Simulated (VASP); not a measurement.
# MgSe (F-43m) in VASP: notebook

The runs below take MgSe through single point, with BLYP, PBE+D4, PBE.

Everything below comes from runs of VASP 6.6.1. Logs are shortened: lines on timing, memory, paths and dates and some standing lists are left out, and cuts for length are marked.

**1. The cell of the first run**

Symmetry: F-43m, No. 216, cubic system. The conventional cell has a = 5.938 Å, b = 5.938 Å, c = 5.938 Å, α = 90.00°, β = 90.00°, γ = 90.00°. Mg (site symmetry -43m) has 4 Se at 2.57 Å within 3.4 Å. Within 3.4 Å of Se (site symmetry -43m) lie 4 Mg at 2.57 Å.

**2. Single point, BLYP**

INCAR

```
  AGGAC = 1.0
  AGGAX = 1.0
  ALDAC = 0.0
  ALDAX = 1.0
  ALGO = Normal
  EDIFF = 1E-6
  ENCUT = 600
  GGA = B5
  GGA_COMPAT = F
  ISIF = 2
  ISMEAR = 0
  LASPH = T
  LCHARG = F
  LREAL = F
  LWAVE = F
  NBANDS = 11
  NELM = 120
  PREC = Accurate
  SIGMA = 0.1
```

KPOINTS

```
k-points
0
Gamma
  4 4 4
```

POSCAR

```
MgSe
1.0
    0.0000000000      2.9689276942      2.9689276942
    2.9689276942      0.0000000000      2.9689276942
    2.9689276942      2.9689276942      0.0000000000
Mg Se
1 1
Direct
    0.0000000000      0.0000000000      0.0000000000
    0.2500000000      0.2500000000      0.2500000000
```

Potentials or basis: VASP PAW PBE potentials, release 64 (Mg, Se).

Command:

```
> cat potpaw_PBE.64/Mg/POTCAR potpaw_PBE.64/Se/POTCAR > POTCAR
> mpirun -np 1 vasp_std > vasp.out
```

OUTCAR:

```text
EDIFF = 1E-6
   ENCUT = 600
   GGA = B5
   ISIF = 2
   ISMEAR = 0
   LASPH = T
   LREAL = F
   NELM = 120
   PREC = Accurate

 ion  position               nearest neighbor table
   1  0.000  0.000  0.000-   2 2.57   2 2.57   2 2.57   2 2.57
   2  0.250  0.250  0.250-   1 2.57   1 2.57   1 2.57   1 2.57

  LATTYP: Found a face centered cubic cell.
 ALAT       =     5.9378553884

  Lattice vectors:

 A1 = (   0.0000000000,   2.9689276942,   2.9689276942)
 A2 = (   2.9689276942,   0.0000000000,   2.9689276942)
 A3 = (   2.9689276942,   2.9689276942,   0.0000000000)

Analysis of symmetry for initial positions (statically):
=====================================================================
 Subroutine PRICEL returns:
 Original cell was already a primitive cell.

 Routine SETGRP: Setting up the symmetry group for a
 face centered cubic supercell.

 Subroutine GETGRP returns: Found 24 space group operations
 (whereof 24 operations were pure point group operations)
 out of a pool of 48 trial point group operations.

The static configuration has the point symmetry T_d .

Analysis of symmetry for dynamics (positions and initial velocities):
=====================================================================
 Subroutine PRICEL returns:
 Original cell was already a primitive cell.

 Routine SETGRP: Setting up the symmetry group for a
 face centered cubic supercell.

 Subroutine GETGRP returns: Found 24 space group operations
 (whereof 24 operations were pure point group operations)
 out of a pool of 48 trial point group operations.

The dynamic configuration has the point symmetry T_d .

 Subroutine INISYM returns: Found 24 space group operations
 (whereof 24 operations are pure point group operations),
 and found     1 'primitive' translations

----------------------------------------------------------------------------------------

                                     Primitive cell

  volume of cell :      52.3394

  direct lattice vectors                    reciprocal lattice vectors
     0.000000000  2.968927694  2.968927694    -0.168410972  0.168410972  0.168410972
     2.968927694  0.000000000  2.968927694     0.168410972 -0.168410972  0.168410972
     2.968927694  2.968927694  0.000000000     0.168410972  0.168410972 -0.168410972

  length of vectors
     4.198697811  4.198697811  4.198697811     0.291696361  0.291696361  0.291696361

  position of ions in fractional coordinates (direct lattice)
     0.000000000  0.000000000  0.000000000
     0.250000000  0.250000000  0.250000000

  ion indices of the primitive-cell ions
   primitive index   ion index
                 1           1
                 2           2

----------------------------------------------------------------------------------------

 KPOINTS: k-points

Automatic generation of k-mesh.
 Grid dimensions read from file:
 generate k-points for:    4    4    4

 Generating k-lattice:

  Cartesian coordinates                     Fractional coordinates (reciprocal lattice)
    -0.042102743  0.042102743  0.042102743     0.250000000  0.000000000  0.000000000
     0.042102743 -0.042102743  0.042102743     0.000000000  0.250000000  0.000000000
     0.042102743  0.042102743 -0.042102743     0.000000000  0.000000000  0.250000000

  Length of vectors
     0.072924090  0.072924090  0.072924090

  Shift w.r.t. Gamma in fractional coordinates (k-lattice)
     0.000000000  0.000000000  0.000000000

 Subroutine IBZKPT returns following result:
 ===========================================

 Found      8 irreducible k-points:

 Following reciprocal coordinates:
            Coordinates               Weight
  0.000000  0.000000  0.000000      1.000000
  0.250000  0.000000  0.000000      8.000000
  0.500000  0.000000  0.000000      4.000000
  0.250000  0.250000  0.000000      6.000000
  0.500000  0.250000  0.000000     24.000000
 -0.250000  0.250000  0.000000     12.000000
  0.500000  0.500000  0.000000      3.000000
 -0.250000  0.500000  0.250000      6.000000
   k-points           NKPTS =      8   k-points in BZ     NKDIM =      8   number of bands    NBANDS=     11
   number of dos      NEDOS =    301   number of ions     NIONS =      2
   total plane-waves  NPLWV =  46656
   dimension x,y,z NGX =    36 NGY =   36 NGZ =   36
   dimension x,y,z NGXF=    72 NGYF=   72 NGZF=   72
   ions per type =               1   1
   NGX,Y,Z   is equivalent  to a cutoff of  14.25, 14.25, 14.25 a.u.
   NGXF,Y,Z  is equivalent  to a cutoff of  28.51, 28.51, 28.51 a.u.
 SYSTEM =  unknown system
   PREC   = accura    normal or accurate (medium, high low for compatibility)
   ISTART =      0    job   : 0-new  1-cont  2-samecut
   ICHARG =      2    charge: 1-file 2-atom 10-const
   ISPIN  =      1    spin polarized calculation?
   LNONCOLLINEAR =      F non collinear calculations
   LSORBIT =      F    spin-orbit coupling
   LASPH  =      T    aspherical Exc in radial PAW
   ENCUT  =  600.0 eV  44.10 Ry    6.64 a.u.   8.39  8.39  8.39*2*pi/ulx,y,z
   NELM   =    120;   NELMIN=  2; NELMDL= -5     # of ELM steps
   EDIFF  = 0.1E-05   stopping-criterion for ELM
   LREAL  =      F    real-space projection
   EDIFFG = 0.1E-04   stopping-criterion for IOM
   NSW    =      0    number of steps for IOM
   IBRION =     -1    ionic relax: 0-MD 1-quasi-New 2-CG
   NFREE  =      0    steps in history (QN), initial steepest desc. (CG)
   ISIF   =      2    stress and relaxation
   ISYM   =      2    0-nonsym 1-usesym 2-fastsym
   POTIM  = 0.5000    time-step for ionic-motion
   TEBEG  =    0.0;   TEEND  =   0.0 temperature during run
   PSTRESS=    0.0 pullay stress
   NELECT =       8.0000    total number of electrons
   NUPDOWN=      -1.0000    fix difference up-down
   EMIN   =  10.00;   EMAX   =-10.00  energy-range for DOS
   EFERMI =   0.00;   METHOD = LEGACY
   ISMEAR =     0;   SIGMA  =   0.10  broadening in eV -4-tet -1-fermi 0-gaus
   EFERMI_NEDOS =   21; number of points for ismear=-14 and -15
   IALGO  =     38    algorithm
   IMIX   =      4    mixing-type and parameters
     AMIX     =   0.40;   BMIX     =  1.00
     AMIX_MAG =   1.60;   BMIX_MAG =  1.00
  volume/ion in A,a.u.               =      26.17       176.60
  Fermi-wavevector in a.u.,A,eV,Ry     =   0.875310  1.654096 10.424342  0.766168
  Thomas-Fermi vector in A             =   1.994963
   LORBIT       =      0    0 simple, 1 ext, 2 COOP (PROOUT), +10 PAW based schemes
   GGA     = B5    functional components
   LHFCALC =     F    Hartree Fock is set to
   AEXX    =    0.0000 exact exchange contribution
   IVDW    =     0    specifies the selected vdW correction
   LEPSILON=     F    determine dielectric tensor
   LRPA    =     F    only Hartree local field effects (RPA)
 non-spin polarized calculation
 Gauss-broadening in eV      SIGMA  =   0.10
  energy-cutoff  :      600.00
  volume of cell :       52.34
 maximum number of plane-waves:      1807
 NGX is ok and might be reduce to    36
   NGX = 17   NGY = 17   NGZ = 17

 number of electron       8.0000000 magnetization

 Free energy of the ion-electron system (eV)
  ---------------------------------------------------
  ext. energy  EPLUGINS =         0.00000000
  ---------------------------------------------------
  free energy    TOTEN  =        -6.65062805 eV

  energy without entropy =       -6.65062805  energy(sigma->0) =       -6.65062805

 E-fermi :   1.5169     XC(G=0):  -7.6758

 val. band max:        1.0903059939   @ k =   0.0000   0.0000   0.0000
 cond. band min:       3.8724117665   @ k =   0.0000   0.0000   0.0000
 fundamental gap:      2.7821057726
 Fermi energy:         1.5168666335

 k-point     1 :       0.0000    0.0000    0.0000
  band No.  band energies     occupation
      1     -10.5248      2.00000
      2       1.0903      2.00000
      3       1.0903      2.00000
      4       1.0903      2.00000
      5       3.8724      0.00000
      6       8.2636      0.00000
      7       8.2636      0.00000
      8       8.2636      0.00000
      9      11.4453      0.00000
     10      11.4453      0.00000
     11      12.8706      0.00000

 k-point     2 :       0.2500    0.0000    0.0000
  band No.  band energies     occupation
      1     -10.2670      2.00000
      2      -0.8505      2.00000
      3       0.8961      2.00000
      4       0.8961      2.00000
      5       5.3688      0.00000
      6       8.3692      0.00000
      7       8.5335      0.00000
      8       8.5335      0.00000
      9      10.9147      0.00000
     10      10.9147      0.00000
     11      12.2058      0.00000

 k-point     3 :       0.5000    0.0000    0.0000
  band No.  band energies     occupation
      1      -9.9722      2.00000
      2      -2.0786      2.00000
      3       0.7262      2.00000
      4       0.7262      2.00000
      5       5.3875      0.00000
      6       8.1103      0.00000
      7       8.1103      0.00000
      8       9.5542      0.00000
      9      12.8216      0.00000
     10      13.9343      0.00000
     11      13.9343      0.00000

 k-point     4 :       0.2500    0.2500    0.0000
  band No.  band energies     occupation
      1     -10.1817      2.00000
      2      -0.7723      2.00000
      3       0.4800      2.00000
      4       0.4800      2.00000
      5       5.8616      0.00000
      6       6.7775      0.00000
      7       8.9913      0.00000
      8       9.8503      0.00000
      9       9.8503      0.00000
     10      12.4480      0.00000
     11      15.4580      0.00000

 k-point     5 :       0.5000    0.2500    0.0000
  band No.  band energies     occupation
      1      -9.8858      2.00000
      2      -1.6476      2.00000
      3      -0.2928      2.00000
      4       0.3257      2.00000
      5       5.8713      0.00000
      6       7.5581      0.00000
      7       8.9537      0.00000
      8       9.7622      0.00000
      9      11.9857      0.00000
     10      13.8750      0.00000
     11      14.8660      0.00000

 k-point     6 :      -0.2500    0.2500    0.0000
  band No.  band energies     occupation
      1      -9.9838      2.00000
      2      -1.4232      2.00000
      3      -0.3683      2.00000
      4       0.7053      2.00000
      5       6.6880      0.00000
      6       7.6504      0.00000
      7       8.5447      0.00000
      8       9.1422      0.00000
      9      10.4487      0.00000
     10      13.0933      0.00000
     11      14.5466      0.00000

 k-point     7 :       0.5000    0.5000    0.0000
  band No.  band energies     occupation
      1      -9.7909      2.00000
      2      -1.8311      2.00000
      3      -0.0054      2.00000
      4      -0.0054      2.00000
      5       4.7311      0.00000
      6       6.0457      0.00000
      7      11.9331      0.00000
      8      12.4652      0.00000
      9      12.4652      0.00000
     10      14.6947      0.00000
     11      14.6948      0.00000

 k-point     8 :      -0.2500    0.5000    0.2500
  band No.  band energies     occupation
      1      -9.7853      2.00000
      2      -1.3857      2.00000
      3      -0.7547      2.00000
      4      -0.2739      2.00000
      5       6.4949      0.00000
      6       8.2152      0.00000
      7       8.7269      0.00000
      8       8.9407      0.00000
      9      12.6840      0.00000
     10      14.0736      0.00000
     11      14.6086      0.00000

------------------------ aborting loop because EDIFF is reached ----------------------------------------

  FORCE on cell =-STRESS in cart. coord.  units (eV):
  Direction    XX          YY          ZZ          XY          YZ          ZX
  --------------------------------------------------------------------------------------
  -------------------------------------------------------------------------------------
  Total        0.9457590      0.9457590      0.9457590      0.0000000      0.0000000      0.0000000
  in kB       28.9509078     28.9509078     28.9509078      0.0000000      0.0000000      0.0000000
  external PRESSURE =      28.9509078 kB  Pullay stress =       0.0000000 kB

 VOLUME and BASIS-vectors are now :
 -----------------------------------------------------------------------------
  energy-cutoff  :      600.00
  volume of cell :       52.34
      direct lattice vectors                 reciprocal lattice vectors
     0.000000000  2.968927694  2.968927694    -0.168410972  0.168410972  0.168410972
     2.968927694  0.000000000  2.968927694     0.168410972 -0.168410972  0.168410972
     2.968927694  2.968927694  0.000000000     0.168410972  0.168410972 -0.168410972

 POSITION                                       TOTAL-FORCE (eV/Angst)
 -----------------------------------------------------------------------------------
      0.00000      0.00000      0.00000        -0.000000      0.000000     -0.000000
      1.48446      1.48446      1.48446         0.000000     -0.000000      0.000000
 -----------------------------------------------------------------------------------
    total drift:                                0.000000      0.000000      0.000000

  FREE ENERGIE OF THE ION-ELECTRON SYSTEM (eV)
  ---------------------------------------------------
  free  energy   TOTEN  =        -6.6506280488 eV

  energy  without entropy=       -6.6506280488  energy(sigma->0) =       -6.65062805
```

Wall time 26 s (1 thread of Intel Xeon 8259CL, shared host); peak memory 0.2 GiB.

Results:

```
Free energy            : -6.6506 eV
Pressure               : 2.9 GPa
Band gap on the k mesh : 2.78 eV, direct
```

Levels at points of the mesh, in eV from the valence-band top:
```tsv
k point	band 1	band 2	band 3	band 4	band 5	band 6	band 7	band 8
(0.00, 0.00, 0.00)	-11.62	0.00	0.00	0.00	2.78	7.17	7.17	7.17
(0.50, 0.00, 0.00)	-11.06	-3.17	-0.36	-0.36	4.30	7.02	7.02	8.46
(0.50, 0.50, 0.00)	-10.88	-2.92	-1.10	-1.10	3.64	4.96	10.84	11.37
```

Caveat: the k points lie up to 0.46 Å⁻¹ apart; the PAW data sets were made with another functional, which shifts forces and pressure a little.

**3. Single point, PBE+D4**

INCAR

```
ALGO = Normal
EDIFF = 1E-6
ENCUT = 600
GGA = PE
GGA_COMPAT = False
ISIF = 2
ISMEAR = 0
IVDW = 13
LASPH = True
LCHARG = False
LREAL = False
LWAVE = False
NBANDS = 11
NELM = 120
PREC = Accurate
SIGMA = 0.01
```

KPOINTS is that of step 2.

POSCAR is that of step 2.

Potentials or basis: VASP PAW PBE potentials, release 64 (Mg, Se).

Command:

```
> cat potpaw_PBE.64/Mg/POTCAR potpaw_PBE.64/Se/POTCAR > POTCAR
> mpirun -np 1 vasp_std > vasp.out
```

Wall time 16 s (1 thread of Intel Xeon 8259CL, shared host); peak memory 0.2 GiB.

Results (log left out):

| Property | Result |
| --- | --- |
| Free energy | -7.9582 eV |
| Pressure | -0.2 GPa |
| Band gap on the k mesh | 2.65 eV, direct |
| Dispersion energy per atom | -0.233 eV |

Levels at points of the mesh, in eV from the valence-band top:
```csv
k point,band 2,band 3,band 4,band 5,band 6,band 7
"(0.00, 0.00, 0.00)",0.00,0.00,0.00,2.65,7.12,7.12
"(0.50, 0.00, 0.00)",-3.22,-0.37,-0.37,4.23,6.93,6.93
"(0.50, 0.50, 0.00)",-2.95,-1.11,-1.11,3.42,4.89,10.75
```

Caveat: the k points lie up to 0.46 Å⁻¹ apart.

**4. Single point, PBE**

INCAR

```
  PREC = Accurate
  ENCUT = 600
  EDIFF = 1E-6
  ISMEAR = -5
  SIGMA = 0.1
  LREAL = False
  LASPH = True
  NELM = 120
  ALGO = Normal
  ISIF = 2
  LWAVE = False
  LCHARG = False
  GGA = PE
  NBANDS = 11
  GGA_COMPAT = False
```

KPOINTS

```
Automatic mesh
0
Gamma
  4 4 4
```

POSCAR is that of step 3.

Command:

```
> cat potpaw_PBE.64/Mg/POTCAR potpaw_PBE.64/Se/POTCAR > POTCAR
> mpirun -np 1 vasp_std > vasp.out
```

Run time: 17 s. Hardware: 1 thread of Intel Xeon 8259CL, shared host; peak memory 0.2 GiB.

Results (log left out):

- Free energy: -7.4924 eV
- Pressure: 1.4 GPa
- Band gap on the k mesh: 2.65 eV, direct

Levels at points of the mesh, in eV from the valence-band top:
```
           k point  band 1  band 2  band 3  band 4  band 5  band 6  band 7  band 8
(0.00, 0.00, 0.00)  -11.61    0.00    0.00    0.00    2.65    7.12    7.12    7.12
(0.50, 0.00, 0.00)  -11.05   -3.22   -0.37   -0.37    4.23    6.93    6.93    8.20
(0.50, 0.50, 0.00)  -10.86   -2.95   -1.11   -1.11    3.42    4.89   10.75   11.30
```

Caveat: the k points lie up to 0.46 Å⁻¹ apart.

(Part 1 of 2 ends here.)
